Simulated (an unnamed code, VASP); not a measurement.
## Two plane-wave programs on BeCdS3

INCAR

```
PREC = Accurate
ENCUT = 600
EDIFF = 1E-6
ISMEAR = 0
SIGMA = 0.1
LREAL = F
LASPH = T
NELM = 100
ALGO = Normal
ISIF = 3
LWAVE = F
LCHARG = F
GGA = PE
IBRION = 2
NSW = 100
EDIFFG = -0.01
```

Contents of KPOINTS:

```
Automatic mesh
0
Gamma
  6 6 6
```

POSCAR

```
BeCdS3
1.0
    3.2660458823      1.8856524693      4.6127882892
   -3.2660458823      1.8856524693      4.6127882892
    0.0000000000     -3.7713049386      4.6127882892
Be Cd S
2 2 6
Direct
    0.5000000000      0.5000000000      0.5000000000
    0.0000000000      0.0000000000      0.0000000000
    0.7500000000      0.7500000000      0.7500000000
    0.2500000000      0.2500000000      0.2500000000
    0.8543521167      0.2500000000      0.6456478833
    0.6456478833      0.8543521167      0.2500000000
    0.2500000000      0.6456478833      0.8543521167
    0.1456478833      0.7500000000      0.3543521167
    0.3543521167      0.1456478833      0.7500000000
    0.7500000000      0.3543521167      0.1456478833
```

Input for the unnamed code:

```yaml
crystal:
  lattice:
    - [3.2660458823, 1.8856524693, 4.6127882892]
    - [-3.2660458823, 1.8856524693, 4.6127882892]
    - [0.0, -3.7713049386, 4.6127882892]
  atoms:
    - { symbol: Be, position: [0.5, 0.5, 0.5] }
    - { symbol: Be, position: [0.0, 0.0, 0.0] }
    - { symbol: Cd, position: [0.75, 0.75, 0.75] }
    - { symbol: Cd, position: [0.25, 0.25, 0.25] }
    - { symbol: S, position: [0.8543521167, 0.25, 0.6456478833] }
    - { symbol: S, position: [0.6456478833, 0.8543521167, 0.25] }
    - { symbol: S, position: [0.25, 0.6456478833, 0.8543521167] }
    - { symbol: S, position: [0.1456478833, 0.75, 0.3543521167] }
    - { symbol: S, position: [0.3543521167, 0.1456478833, 0.75] }
    - { symbol: S, position: [0.75, 0.3543521167, 0.1456478833] }
basis:
  ecutwfc: 420
kpoints:
  mp_grid: { grid: [6, 6, 6] }
hamiltonian:
  xc: pbe
scf:
  occupations: { method: gaussian, width: 0.1 }
output:
  forces: true
  stress: true
  eigenvalues: true
  write_density: true
  write_potential: true
  elf: true
  volumetric_format: npy
relax:
  adjacent_minimum: "off"
  f_tol: 0.01
  max_steps: 80
  cell: { stress_tol: 0.05 }
```

Alike in both runs: task relaxation of cell and atoms; functional PBE; k mesh 6 × 6 × 6; occupations gaussian, width 0.1 eV; no spin polarisation.

```csv
,VASP,unnamed code
version,VASP 6.6.1,unnamed code
potentials or method,"VASP PAW PBE potentials, release 64 (Be, Cd, S)","scalar-relativistic, plane waves, PAW"
plane-wave cutoff (eV),600,420
valence electrons in the cell,64,80
```

|  | VASP | unnamed code | unnamed code less VASP |
| --- | --- | --- | --- |
| gap on the k mesh at the Fermi level, each at its own relaxed structure (eV) | none | none | - |
| relaxed volume (Å³/atom) | 17.06 | 17.02 | -0.048 |
| relaxed length of the cell vector where the two differ most in proportion (Å) | 5.963 | 5.960 | -0.0036 |

A gap of «none» marks a metal or a gap that the smearing closes. VASP's potentials hold 64 valence electrons a cell and the unnamed code's 80, so a difference there can come from the potentials and not from the codes.

Run times:

|  | unnamed code | VASP |
| --- | --- | --- |
| wall time | 142 s | not given |
| run on | 1 thread | 1 core |
| processor | Intel Xeon at 2.5 GHz (Skylake/Cascade Lake) | AMD EPYC 9R45 (Zen 5) |
| launch command | `dft run input.yaml --threads 1 --pin off --max-ram 2560MiB --backend cpu --events-out ev --progress --plain --runs-dir out` | `mpirun -np 1 vasp_std > vasp.out` |

Each run was timed once on a shared host, so it is rough. The unnamed code's time covers its whole relaxation, of 4 steps. The unnamed code was a development build. These times show the scale of the cost.
